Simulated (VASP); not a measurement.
Wanted: the native input for a VASP 6.6.1 run.

| Quantity | Value |
| --- | --- |
| Task | relaxation of cell and atoms |
| Functional | PBE |
| Potentials or basis | VASP PAW PBE potentials, release 64 (Cr_pv, Re) |
| Cutoff | 600 eV |
| k mesh | 10 × 10 × 10 |
| Occupations | gaussian, width 0.1 eV |
| Spin | no spin polarisation |
| Dipole correction | no |
| Further INCAR settings | ALGO = Fast; EDIFF = 1e-07; IBRION = 2; EDIFFG = -0.01; NSW = 100; ISIF = 3 |

The structure of Cr2Re lies in POSCAR:

```
Cr2Re
1.0
    0.0000000000      3.3659288414      3.3659288414
    3.3659288414      0.0000000000      3.3659288414
    3.3659288414      3.3659288414      0.0000000000
Cr Re
4 2
Direct
    0.6250000000      0.6250000000      0.6250000000
    0.1250000000      0.6250000000      0.6250000000
    0.6250000000      0.6250000000      0.1250000000
    0.6250000000      0.1250000000      0.6250000000
    0.0000000000      0.0000000000      0.0000000000
    0.2500000000      0.2500000000      0.2500000000
```

One way to write it, as run:

INCAR

```
SYSTEM = Cr2Re
PREC = Accurate ; ENCUT = 600
EDIFF = 1E-7 ; ISMEAR = 0
SIGMA = 0.1 ; LREAL = .False.
LASPH = .True. ; NELM = 100
ALGO = Fast ; ISIF = 3
LWAVE = .False. ; LCHARG = .False.
GGA = PE ; IBRION = 2
NSW = 100 ; EDIFFG = -0.01
```

KPOINTS

```
Automatic mesh
0
Gamma
  10 10 10
  0 0 0
```

Potentials or basis: VASP PAW PBE potentials, release 64 (Cr_pv, Re).

The run is started by

```console
$ cat potpaw_PBE.64/Cr_pv/POTCAR potpaw_PBE.64/Re/POTCAR > POTCAR
$ mpirun -np 1 vasp_std > vasp.out
```

It gave:

```json
{
 "Relaxed volume": "12.59 Å³/atom",
 "Relaxed cell": "a = 4.745 Å, b = 4.745 Å, c = 4.745 Å, α = 60.00°, β = 60.00°, γ = 60.00°",
 "Space group after relaxing (to 0.1 Å)": "Fd-3m (No. 227)",
 "Energy gained by relaxing": "1.1 meV/atom",
 "Ionic steps": "3",
 "Pressure after relaxing": "0.0 GPa",
 "Band gap on the k mesh": "zero (bands 31 and 32 overlap by 0.41 eV)"
}
```

Caveat: spin-orbit coupling is left out, which moves the levels of the heavy elements; the run has no spin polarisation.

It took 47 min on 1 thread of AMD EPYC 7R13, with other jobs on the host, peak memory 0.35 GiB.
